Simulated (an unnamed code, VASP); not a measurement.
## One calculation of ZrB3, two programs

```xyz
4
Lattice="3.4982 0.0000 0.0000 -1.7491 3.0296 0.0000 0.0000 0.0000 3.7356" Properties=species:S:1:pos:R:3 pbc="T T T"
Zr    0.0000    0.0000    0.0000
B     0.0000    0.0000    1.8678
B     0.0000    2.0197    0.0000
B     1.7491    1.0099    0.0000
```

Change from the starting cell: species swapped into the Li3N type (P6/mmm, No. 191).

Alike in both runs: task relaxation of cell and atoms; functional PBE; k mesh 6 × 6 × 6; occupations gaussian, width 0.1 eV; no spin polarisation.

|  | VASP | unnamed code |
| --- | --- | --- |
| version | VASP 6.6.1 | unnamed code |
| potentials or method | VASP PAW PBE potentials, release 64 (Zr_sv, B), cutoff 500 eV | scalar-relativistic, plane waves, PAW |
| valence electrons in the cell | 21 | 21 |

VASP gave:

| Quantity | Value |
| --- | --- |
| gap on the k mesh at the Fermi level, each at its own relaxed structure (eV) | none |
| relaxed volume (Å³/atom) | 16.19 |
| relaxed cell length with the largest relative difference (Å) | 4.653 |

What did the unnamed code give for the same quantities?

gap on the k mesh at the Fermi level, each at its own relaxed structure (eV): none; relaxed volume (Å³/atom): 16.27; relaxed cell length with the largest relative difference (Å): 4.663.

A gap of «none» marks a metal or a gap that the smearing closes.

Noted on VASP's run: the volume moved by over 15 %.

Cost of the runs:

|  | VASP | unnamed code |
| --- | --- | --- |
| wall time | not given | 17 s |
| run on | 1 core | 1 thread |
| processor | Intel Xeon 6975P-C (Granite Rapids) | Arm Neoverse V1 |
| launch command | `mpirun -np 1 vasp_std > vasp.out` | `dft run input.yaml --threads 1 --pin off --max-ram 2048MiB --backend cpu --events-out ev --progress --plain --runs-dir out` |

Each time is that of a single run on a shared host, so it is rough. The unnamed code's time covers its whole relaxation, of 11 steps. The unnamed code was a development build.
